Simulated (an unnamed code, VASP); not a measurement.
One calculation of K, two programs

The input POSCAR:

```
K
1.0
    3.8362911461      0.0000000000      0.0000000000
    0.0000000000      4.3104394900      0.0000000000
    0.0000000000      0.0000000000      4.6660507479
K
1
Direct
    0.0000000000      0.0000000000      0.0000000000
```

Contents of INCAR.step1:

```
PREC     = Accurate       # precision mode
ENCUT    = 520            # plane-wave cutoff, eV
ISMEAR   = 0              # smearing method
SIGMA    = 0.15           # smearing width, eV
LREAL    = False          # projectors in reciprocal space
LASPH    = True           # aspherical terms in the spheres
NELM     = 60             # most SCF steps
NBANDS   = 10             # bands
GGA      = PE             # functional
ALGO     = Normal         # electronic algorithm
EDIFF    = 1E-4           # SCF threshold, eV
LWAVE    = True           # write WAVECAR
LCHARG   = False          # write CHGCAR
```

Contents of INCAR.step2:

```
PREC     = Accurate       # precision mode
ENCUT    = 520            # plane-wave cutoff, eV
EDIFF    = 1E-6           # SCF threshold, eV
ISMEAR   = 0              # smearing method
SIGMA    = 0.15           # smearing width, eV
LREAL    = False          # projectors in reciprocal space
LASPH    = True           # aspherical terms in the spheres
NELM     = 60             # most SCF steps
ALGO     = Normal         # electronic algorithm
ISIF     = 2              # what is computed and relaxed
LWAVE    = False          # write WAVECAR
LCHARG   = False          # write CHGCAR
METAGGA  = R2SCAN         # meta-GGA
LMIXTAU  = True         
NBANDS   = 10             # bands
ISTART   = 1
```

The input KPOINTS:

```
regular mesh
0
Gamma
  10 10 10
```

Input for the unnamed code:

```yaml
crystal:
  lattice:
    - [3.8362911461, 0.0, 0.0]
    - [0.0, 4.31043949, 0.0]
    - [0.0, 0.0, 4.6660507479]
  atoms:
    - { symbol: K, position: [0.0, 0.0, 0.0] }
basis:
  ecutwfc: 500
kpoints:
  mp_grid: { grid: [10, 10, 10] }
hamiltonian:
  xc: r2scan
scf:
  occupations: { method: gaussian, width: 0.15 }
output:
  forces: true
  stress: true
  eigenvalues: true
```

Change from the starting cell: normal strain along x -0.1100, normal strain along z +0.0825.

Alike in both runs: task single point; functional r2SCAN; k mesh 10 × 10 × 10; occupations gaussian, width 0.15 eV; no spin polarisation.

|  | VASP | unnamed code |
| --- | --- | --- |
| version | VASP 6.6.1 | unnamed code |
| potentials or method | VASP PAW PBE potentials, release 64 (K_sv) | scalar-relativistic, plane waves, PAW |
| plane-wave cutoff (eV) | 520 | 500 |
| valence electrons in the cell | 9 | 9 |

```csv
,VASP,unnamed code,unnamed code less VASP
gap on the k mesh at the Fermi level (eV),none,none,-
pressure (GPa),0.2,0.2,+0.02
"traceless stress, the component that is largest in VASP (GPa)",1.17,1.17,-0.005
```

VASP's potentials were made for PBE, not for r2SCAN. A gap of «none» marks a metal or a gap that the smearing closes.

Cost of the runs:

|  | unnamed code | VASP |
| --- | --- | --- |
| wall time | 4.8 s | not given |
| run on | 1 thread | 1 core |
| processor | AMD EPYC 9R45 (Zen 5) | Intel Xeon Platinum 8488C (Sapphire Rapids) |
| launch command | `dft run input.yaml --threads 1 --pin off --max-ram 2048MiB --backend cpu --events-out ev --progress --plain --runs-dir out` | `mpirun -np 1 vasp_std > vasp.out` |

Each run was timed once on a host shared with other jobs, which can slow it. A time includes anything else that the run computed. The unnamed code was a development build.
